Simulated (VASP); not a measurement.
Write the native input for VASP 6.6.1 that does the following.

- Task: single point
- Functional: PBEsol
- Potentials or basis: VASP PAW PBE potentials, release 64 (Mg, Se)
- Cutoff: 600 eV
- k mesh: 6 × 6 × 6
- Occupations: gaussian, width 0.02 eV
- Spin: no spin polarisation
- Dipole correction: no
- Further INCAR settings: ALGO = Normal; EDIFF = 1e-06; NBANDS = 11

The structure of MgSe lies in POSCAR:

```
MgSe
1.0
    0.0000000000      2.9982166146      2.9414130843
    2.9982166146      0.0000000000      2.9414130843
    2.9982166146      2.9982166146      0.0000000000
Mg Se
1 1
Direct
    0.0000000000      0.0000000000      0.0000000000
    0.2500000000      0.2500000000      0.2500000000
```

This cell differs from its parent crystal: strained cell.

One way to write it, as run:

INCAR

```
PREC = Accurate ; ENCUT = 600
EDIFF = 1E-6 ; ISMEAR = 0
SIGMA = 0.02 ; LREAL = F
LASPH = T ; NELM = 120
ALGO = Normal ; ISIF = 2
LWAVE = F ; LCHARG = F
GGA = PS ; NBANDS = 11
GGA_COMPAT = F
```

KPOINTS

```
Automatic mesh
0
Gamma
  6 6 6
```

Potentials or basis: VASP PAW PBE potentials, release 64 (Mg, Se).

The run is started by

```console
$ cat potpaw_PBE.64/Mg/POTCAR potpaw_PBE.64/Se/POTCAR > POTCAR
$ mpirun -np 1 vasp_std > vasp.out
```

Results of the run:

```
Pressure               : -0.5 GPa
Band gap on the k mesh : 2.44 eV
```

Caveat: the cell differs from its parent crystal (strained cell); the PAW data sets were made with another functional, which shifts forces and pressure a little.

It took 14 s on 1 thread of AMD EPYC 9R45 96-Core Processor (Zen 5), on a shared host, peak memory 0.18 GiB.
